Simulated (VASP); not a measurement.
# In3GaN4 (Pm) in VASP: further runs

The runs below take In3GaN4 through single point, relaxation of cell and atoms, with PBEsol.

Program: VASP 6.6.1. These are calculated values, not measurements. Logs are shortened: lines on timing, memory, paths and dates and some standing lists are left out, and cuts for length are marked.

**1. The cell of the first run**

Symmetry: Pm, No. 6, monoclinic system. The conventional cell has a = 5.584 Å, b = 3.439 Å, c = 5.989 Å, α = 90.00°, β = 90.10°, γ = 90.00°. In (site symmetry m) has 4 N at 2.15 to 2.20 Å within 2.8 Å. In (site symmetry m) has 4 N at 2.12 to 2.18 Å within 2.8 Å. Within 2.8 Å of In (site symmetry m) lie 4 N at 2.12 to 2.16 Å. Within 2.6 Å of Ga (site symmetry m) lie 4 N at 1.95 to 2.03 Å. Within 2.6 Å of N (site symmetry m) lie 1 Ga at 1.95 Å and 3 In at 2.13 to 2.14 Å. Within 2.8 Å of N (site symmetry m) lie 4 In at 2.12 to 2.15 Å. Within 2.7 Å of N (site symmetry m) lie 2 Ga at 2.03 Å and 2 In at 2.18 to 2.20 Å. Within 2.6 Å of N (site symmetry m) lie 1 Ga at 1.96 Å and 3 In at 2.16 Å.

**2. Single point, PBEsol**

INCAR reads:

```
SYSTEM = In3GaN4
PREC = Accurate
ENCUT = 600
EDIFF = 1E-6
ISMEAR = 0
SIGMA = 0.1
LREAL = .False.
LASPH = .True.
NELM = 120
ALGO = Normal
ISIF = 2
LWAVE = .False.
LCHARG = .False.
GGA = PS
NBANDS = 46
GGA_COMPAT = .False.
```

KPOINTS reads:

```
Automatic mesh
0
Gamma
  4 6 4
  0 0 0
```

POSCAR reads:

```
In3GaN4
1.0
    5.5841628252      0.0000000000     -0.0030359582
    0.0000000000      3.4386360198      0.0000000000
   -0.0069812347      0.0000000000      5.9885896027
In Ga N
3 1 4
Direct
    0.4999161346      0.5000000000      0.1653819150
   -0.0005793340      0.5000000000      0.8269309904
   -0.0008766259      0.0000000000      0.3408691308
    0.4981248118      0.0000000000      0.6649939840
    0.1495241113      0.0000000000      0.6687089193
    0.1156359530      0.5000000000      0.1645085566
    0.6085053983      0.5000000000      0.8127940057
    0.6133485509      0.0000000000      0.3558134983
```

Potentials or basis: VASP PAW PBE potentials, release 64 (In_d, Ga_d, N).

Run with:

```bash
> cat potpaw_PBE.64/In_d/POTCAR potpaw_PBE.64/Ga_d/POTCAR potpaw_PBE.64/N/POTCAR > POTCAR
> mpirun -np 1 vasp_std > vasp.out
```

OUTCAR:

```text
SYSTEM = In3GaN4
   PREC = Accurate
   ENCUT = 600
   EDIFF = 1E-6
   ISMEAR = 0
   LREAL = .False.
   LASPH = .True.
   NELM = 120
   ISIF = 2
   GGA = PS

 ion  position               nearest neighbor table
   1  0.500  0.500  0.165-   6 2.15   8 2.16   8 2.16   7 2.20   3 3.44   3 3.44   3 3.45   3 3.45
                             2 3.45   2 3.45   4 3.45   4 3.45   4 3.45   4 3.45
   2  0.999  0.500  0.827-   6 2.12   5 2.14   5 2.14   7 2.18   3 3.38   3 3.38   4 3.41   4 3.41
                             4 3.42   4 3.42   1 3.45   1 3.45   3 3.53   3 3.53
   3  0.999  0.000  0.341-   6 2.12   6 2.12   5 2.13   8 2.16   2 3.38   2 3.38   4 3.39   4 3.41
                             1 3.44   1 3.44   1 3.45   1 3.45   2 3.53   2 3.53
   4  0.498  0.000  0.665-   5 1.95   8 1.96   7 2.03   7 2.03   3 3.39   3 3.41   2 3.41   2 3.41
                             2 3.42   2 3.42   1 3.45   1 3.45   1 3.45   1 3.45
   5  0.150  0.000  0.669-   4 1.95   3 2.13   2 2.14   2 2.14
   6  0.116  0.500  0.165-   3 2.12   3 2.12   2 2.12   1 2.15
   7  0.609  0.500  0.813-   4 2.03   4 2.03   2 2.18   1 2.20
   8  0.613  0.000  0.356-   4 1.96   3 2.16   1 2.16   1 2.16

  LATTYP: Found a simple monoclinic cell.
 ALAT       =     5.5841636505
 B/A-ratio  =     0.6157835327
 C/A-ratio  =     1.0724244572
 COS(beta)  =    -0.0017094276

  Lattice vectors:

 A1 = (   5.5841628252,   0.0000000000,  -0.0030359582)
 A2 = (   0.0000000000,   3.4386360198,   0.0000000000)
 A3 = (  -0.0069812347,   0.0000000000,   5.9885896027)

Analysis of symmetry for initial positions (statically):
=====================================================================
 Subroutine PRICEL returns:
 Original cell was already a primitive cell.

 Routine SETGRP: Setting up the symmetry group for a
 simple monoclinic supercell.

 Subroutine GETGRP returns: Found  2 space group operations
 (whereof  2 operations were pure point group operations)
 out of a pool of  4 trial point group operations.

The static configuration has the point symmetry C_1h.

Analysis of symmetry for dynamics (positions and initial velocities):
=====================================================================
 Subroutine PRICEL returns:
 Original cell was already a primitive cell.

 Routine SETGRP: Setting up the symmetry group for a
 simple monoclinic supercell.

 Subroutine GETGRP returns: Found  2 space group operations
 (whereof  2 operations were pure point group operations)
 out of a pool of  4 trial point group operations.

The dynamic configuration has the point symmetry C_1h.

 Subroutine INISYM returns: Found  2 space group operations
 (whereof  2 operations are pure point group operations),
 and found     1 'primitive' translations

----------------------------------------------------------------------------------------

                                     Primitive cell

  volume of cell :     114.9922

  direct lattice vectors                    reciprocal lattice vectors
     5.584162825  0.000000000 -0.003035958     0.179077986  0.000000000  0.000208761
     0.000000000  3.438636020  0.000000000     0.000000000  0.290812983  0.000000000
    -0.006981235  0.000000000  5.988589603     0.000090785  0.000000000  0.166984332

  length of vectors
     5.584163650  3.438636020  5.988593672     0.179078108  0.290812983  0.166984357

  position of ions in fractional coordinates (direct lattice)
     0.499916135  0.500000000  0.165381915
     0.999420666  0.500000000  0.826930990
     0.999123374  0.000000000  0.340869131
     0.498124812  0.000000000  0.664993984
     0.149524111  0.000000000  0.668708919
     0.115635953  0.500000000  0.164508557
     0.608505398  0.500000000  0.812794006
     0.613348551  0.000000000  0.355813498

  ion indices of the primitive-cell ions
   primitive index   ion index
                 1           1
                 2           2
                 3           3
                 4           4
                 5           5
                 6           6
                 7           7
                 8           8

----------------------------------------------------------------------------------------

 KPOINTS: Automatic mesh

Automatic generation of k-mesh.
 Grid dimensions read from file:
 generate k-points for:    4    6    4

 Generating k-lattice:

  Cartesian coordinates                     Fractional coordinates (reciprocal lattice)
     0.044769497  0.000000000  0.000052190     0.250000000  0.000000000  0.000000000
     0.000000000  0.048468831  0.000000000     0.000000000  0.166666667  0.000000000
     0.000022696  0.000000000  0.041746083     0.000000000  0.000000000  0.250000000

  Length of vectors
     0.044769527  0.048468831  0.041746089

  Shift w.r.t. Gamma in fractional coordinates (k-lattice)
     0.000000000  0.000000000  0.000000000

 Subroutine IBZKPT returns following result:
 ===========================================

 Found     40 irreducible k-points:

 Following reciprocal coordinates:
            Coordinates               Weight
  0.000000  0.000000  0.000000      1.000000
  0.250000  0.000000  0.000000      2.000000
  0.500000  0.000000  0.000000      1.000000
  0.000000  0.166667  0.000000      2.000000
  0.250000  0.166667  0.000000      4.000000
  0.500000  0.166667  0.000000      2.000000
[... 16 lines left out ...]
  0.500000  0.333333  0.250000      4.000000
 -0.250000  0.333333  0.250000      4.000000
 [... further k-points ...]
   k-points           NKPTS =     40   k-points in BZ     NKDIM =     40   number of bands    NBANDS=     46
   number of dos      NEDOS =    301   number of ions     NIONS =      8
   total plane-waves  NPLWV =  64512
   dimension x,y,z NGX =    48 NGY =   28 NGZ =   48
   dimension x,y,z NGXF=    96 NGYF=   56 NGZF=   96
   ions per type =               3   1   4
   NGX,Y,Z   is equivalent  to a cutoff of  14.29, 13.54, 13.33 a.u.
   NGXF,Y,Z  is equivalent  to a cutoff of  28.58, 27.07, 26.65 a.u.
 SYSTEM =  In3GaN4
   PREC   = accura    normal or accurate (medium, high low for compatibility)
   ISTART =      0    job   : 0-new  1-cont  2-samecut
   ICHARG =      2    charge: 1-file 2-atom 10-const
   ISPIN  =      1    spin polarized calculation?
   LNONCOLLINEAR =      F non collinear calculations
   LSORBIT =      F    spin-orbit coupling
   LASPH  =      T    aspherical Exc in radial PAW
   ENCUT  =  600.0 eV  44.10 Ry    6.64 a.u.  11.15  6.87 11.96*2*pi/ulx,y,z
   NELM   =    120;   NELMIN=  2; NELMDL= -5     # of ELM steps
   EDIFF  = 0.1E-05   stopping-criterion for ELM
   LREAL  =      F    real-space projection
   EDIFFG = 0.1E-04   stopping-criterion for IOM
   NSW    =      0    number of steps for IOM
   IBRION =     -1    ionic relax: 0-MD 1-quasi-New 2-CG
   NFREE  =      0    steps in history (QN), initial steepest desc. (CG)
   ISIF   =      2    stress and relaxation
   ISYM   =      2    0-nonsym 1-usesym 2-fastsym
   POTIM  = 0.5000    time-step for ionic-motion
   TEBEG  =    0.0;   TEEND  =   0.0 temperature during run
   PSTRESS=    0.0 pullay stress
   NELECT =      72.0000    total number of electrons
   NUPDOWN=      -1.0000    fix difference up-down
   EMIN   =  10.00;   EMAX   =-10.00  energy-range for DOS
   EFERMI =   0.00;   METHOD = LEGACY
   ISMEAR =     0;   SIGMA  =   0.10  broadening in eV -4-tet -1-fermi 0-gaus
   EFERMI_NEDOS =   21; number of points for ismear=-14 and -15
   IALGO  =     38    algorithm
   IMIX   =      4    mixing-type and parameters
     AMIX     =   0.40;   BMIX     =  1.00
     AMIX_MAG =   1.60;   BMIX_MAG =  1.00
  volume/ion in A,a.u.               =      14.37        97.00
  Fermi-wavevector in a.u.,A,eV,Ry     =   1.400542  2.646641 26.688072  1.961518
  Thomas-Fermi vector in A             =   2.523492
   LORBIT       =      0    0 simple, 1 ext, 2 COOP (PROOUT), +10 PAW based schemes
   GGA     = PS    functional components
   LHFCALC =     F    Hartree Fock is set to
   AEXX    =    0.0000 exact exchange contribution
   IVDW    =     0    specifies the selected vdW correction
   LEPSILON=     F    determine dielectric tensor
   LRPA    =     F    only Hartree local field effects (RPA)
 non-spin polarized calculation
 Gauss-broadening in eV      SIGMA  =   0.10
  energy-cutoff  :      600.00
  volume of cell :      114.99
 maximum number of plane-waves:      3866
 NGX is ok and might be reduce to    48
   NGX = 23   NGY = 13   NGZ = 23

 number of electron      71.9999991 magnetization

 Free energy of the ion-electron system (eV)
  ---------------------------------------------------
  ext. energy  EPLUGINS =         0.00000000
  ---------------------------------------------------
  free energy    TOTEN  =       -47.57584602 eV

  energy without entropy =      -47.57413793  energy(sigma->0) =      -47.57499197

 E-fermi :   6.3077     XC(G=0): -11.1801

 val. band max:        6.2967104409   @ k =   0.0000   0.0000   0.0000
 cond. band min:       7.5912707265   @ k =   0.0000   0.0000   0.2500
 fundamental gap:      1.2945602856
 Fermi energy:         6.3077043490

 k-point     1 :       0.0000    0.0000    0.0000
  band No.  band energies     occupation
      1      -8.7772      2.00000
      2      -8.6704      2.00000
      3      -8.5960      2.00000
      4      -8.4650      2.00000
      5      -7.1994      2.00000
      6      -7.1928      2.00000
[... 38 lines left out ...]
     45      15.3325      0.00000
     46      15.6266      0.00000

 k-point     2 :       0.2500    0.0000    0.0000
  band No.  band energies     occupation
      1      -8.7477      2.00000
      2      -8.6320      2.00000
      3      -8.5656      2.00000
      4      -8.4365      2.00000
      5      -7.1976      2.00000
      6      -7.1909      2.00000
[... 1070 lines left out ...]
 k-point    24 :      -0.2500    0.3333    0.2500
  band No.  band energies     occupation
      1      -8.6920      2.00000
      2      -8.6491      2.00000
      3      -8.5761      2.00000
      4      -8.3563      2.00000
      5      -7.1528      2.00000
      6      -7.1403      2.00000
[... 38 lines left out ...]
     45      14.0303      0.00000
     46      14.4555      0.00000

 [... further k-points ...]

------------------------ aborting loop because EDIFF is reached ----------------------------------------

  FORCE on cell =-STRESS in cart. coord.  units (eV):
  Direction    XX          YY          ZZ          XY          YZ          ZX
  --------------------------------------------------------------------------------------
  -------------------------------------------------------------------------------------
  Total        0.0822596      0.0559857      0.0470854      0.0000000      0.0000000      0.0039551
  in kB        1.1461155      0.7800444      0.6560363      0.0000000      0.0000000      0.0551066
  external PRESSURE =       0.8607321 kB  Pullay stress =       0.0000000 kB

 VOLUME and BASIS-vectors are now :
 -----------------------------------------------------------------------------
  energy-cutoff  :      600.00
  volume of cell :      114.99
      direct lattice vectors                 reciprocal lattice vectors
     5.584162825  0.000000000 -0.003035958     0.179077986  0.000000000  0.000208761
     0.000000000  3.438636020  0.000000000     0.000000000  0.290812983  0.000000000
    -0.006981235  0.000000000  5.988589603     0.000090785  0.000000000  0.166984332

 POSITION                                       TOTAL-FORCE (eV/Angst)
 -----------------------------------------------------------------------------------
      2.79046      1.71932      0.98889        -0.001010      0.000000      0.002999
      5.57515      1.71932      4.94912         0.003413      0.000000      0.003277
      5.57689      0.00000      2.03829         0.004375      0.000000     -0.003064
      2.77697      0.00000      3.98086        -0.013096      0.000000     -0.010260
      0.83030      0.00000      4.00417         0.027314      0.000000      0.000643
      0.64458      1.71932      0.98482        -0.006079      0.000000     -0.001698
      3.39232      1.71932      4.86564        -0.010498      0.000000     -0.015681
      3.42255      0.00000      2.12896        -0.004419      0.000000      0.023785
 -----------------------------------------------------------------------------------
    total drift:                                0.000166      0.000000      0.000359

  FREE ENERGIE OF THE ION-ELECTRON SYSTEM (eV)
  ---------------------------------------------------
  free  energy   TOTEN  =       -47.5758460189 eV

  energy  without entropy=      -47.5741379267  energy(sigma->0) =      -47.57499197
```

Wall time 4.6 min (1 thread of Oxide Virtual Turin-like, shared host); peak memory 0.35 GiB.

Results:

```yaml
Free_energy: -47.5758 eV
Pressure: 0.1 GPa
Largest_force: 0.027 eV/Å
Band_gap_on_the_k_mesh: 0.01 eV
```

Forces in eV/Å, atoms in the order of the input:
```
In  -0.001  0.000  0.003
In   0.003  0.000  0.003
In   0.004  0.000 -0.003
Ga  -0.013  0.000 -0.010
N    0.027  0.000  0.001
N   -0.006  0.000 -0.002
N   -0.010  0.000 -0.016
N   -0.004  0.000  0.024
```

Levels at points of the mesh, in eV from the valence-band top:
```
           k point  band 34  band 35  band 36  band 37  band 38  band 39
(0.00, 0.00, 0.00)    -0.17    -0.07     0.00     0.01     2.88     3.95
(0.50, 0.00, 0.00)    -0.57    -0.42    -0.35     2.32     2.68     3.45
(0.00, 0.50, 0.00)    -1.82    -1.73    -1.61     4.48     4.77     5.13
(0.50, 0.50, 0.00)    -1.41    -1.36    -1.24     4.28     4.34     4.86
(0.00, 0.00, 0.50)    -0.68    -0.55    -0.34     2.45     2.62     4.52
(0.50, 0.00, 0.50)    -1.01    -0.98    -0.95     3.23     3.64     3.70
(0.00, 0.50, 0.50)    -1.89    -0.97    -0.89     3.68     4.03     4.33
(0.50, 0.50, 0.50)    -1.55    -1.55    -1.47     3.13     3.41     3.54
```

Caveat: the smearing spreads over this small gap; semilocal functionals underestimate gaps, and a narrow one can read as zero; the PAW data sets were made with another functional, which shifts forces and pressure a little; spin-orbit coupling is left out, which moves the levels of the heavy elements.

**3. Single point, PBEsol**

This run uses another cell than the first one, of 12.44 Å³/atom.

INCAR reads:

```
PREC = Accurate
ENCUT = 600
EDIFF = 1E-6
ISMEAR = 0
SIGMA = 0.1
LREAL = False
LASPH = True
NELM = 120
ALGO = Normal
ISIF = 2
LWAVE = False
LCHARG = False
GGA = PS
NBANDS = 46
GGA_COMPAT = False
```

KPOINTS reads:

```
regular mesh
0
Gamma
  4 6 4
```

POSCAR reads:

```
In3GaN4
1.0
    5.3040649892      0.0000000000      0.0001209338
    0.0000000000      3.2918446152      0.0000000000
   -0.0034035154      0.0000000000      5.6980084823
In Ga N
3 1 4
Direct
    0.5002300423      0.5000000000      0.1673295664
    0.0009207036      0.5000000000      0.8348055932
    0.0010880650      0.0000000000      0.3316926342
    0.4994217138      0.0000000000      0.6662009016
    0.1111724737      0.0000000000      0.6663292503
    0.1224543238      0.5000000000      0.1671578647
    0.6251234799      0.5000000000      0.8401923551
    0.6231881979      0.0000000000      0.3262928345
```

Potentials or basis: VASP PAW PBE potentials, release 64 (In_d, Ga_d, N).

Run with:

```bash
> cat potpaw_PBE.64/In_d/POTCAR potpaw_PBE.64/Ga_d/POTCAR potpaw_PBE.64/N/POTCAR > POTCAR
> mpirun -np 1 vasp_std > vasp.out
```

Run time: 3.8 min. Hardware: 1 thread of Oxide Virtual Turin-like, shared host; peak memory 0.31 GiB.

It converged, with:

| Item | Value |
| --- | --- |
| Free energy | -45.0575 eV |
| Pressure | 34.6 GPa |
| Largest force | 4.409 eV/Å |
| Band gap on the k mesh | 0.47 eV |

Forces in eV/Å, atoms in the order of the input:
```
In  -0.432  0.000  0.397
In   0.494  0.000 -0.151
In   0.180  0.000  0.138
Ga  -0.188  0.000 -0.159
N    3.543  0.000  0.008
N   -0.145  0.000 -0.004
N   -2.387  0.000 -3.706
N   -1.063  0.000  3.476
```

Stress tensor (GPa, compression positive):
```
34.25  0.00 -0.31
 0.00 35.17  0.00
-0.31  0.00 34.46
```

Levels at points of the mesh, in eV from the valence-band top:
| k point | band 33 | band 34 | band 35 | band 36 | band 37 | band 38 | band 39 | band 40 |
| --- | --- | --- | --- | --- | --- | --- | --- | --- |
| (0.00, 0.00, 0.00) | -1.11 | -0.13 | -0.02 | 0.00 | 0.47 | 3.26 | 4.54 | 4.97 |
| (0.50, 0.00, 0.00) | -0.83 | -0.82 | -0.44 | -0.44 | 2.71 | 3.15 | 3.65 | 3.89 |
| (0.00, 0.50, 0.00) | -2.34 | -2.16 | -2.14 | -1.96 | 4.89 | 5.07 | 5.16 | 5.72 |
| (0.50, 0.50, 0.00) | -2.11 | -1.83 | -1.78 | -1.73 | 4.52 | 4.92 | 5.37 | 5.48 |
| (0.00, 0.00, 0.50) | -1.01 | -0.78 | -0.70 | -0.46 | 2.78 | 3.07 | 4.89 | 5.77 |
| (0.50, 0.00, 0.50) | -1.95 | -1.41 | -1.34 | -1.27 | 3.73 | 3.96 | 4.18 | 4.33 |
| (0.00, 0.50, 0.50) | -2.38 | -2.28 | -1.36 | -1.11 | 3.75 | 4.63 | 5.00 | 5.02 |
| (0.50, 0.50, 0.50) | -2.12 | -2.02 | -1.97 | -1.89 | 3.34 | 3.57 | 3.70 | 4.18 |

Caveat: the cell stands under pressure; semilocal functionals underestimate gaps, and a narrow one can read as zero; the PAW data sets were made with another functional, which shifts forces and pressure a little; spin-orbit coupling is left out, which moves the levels of the heavy elements.

[end of part 1 of 2]

The gap in the log of VASP goes by the Fermi energy; the results here count the filled bands.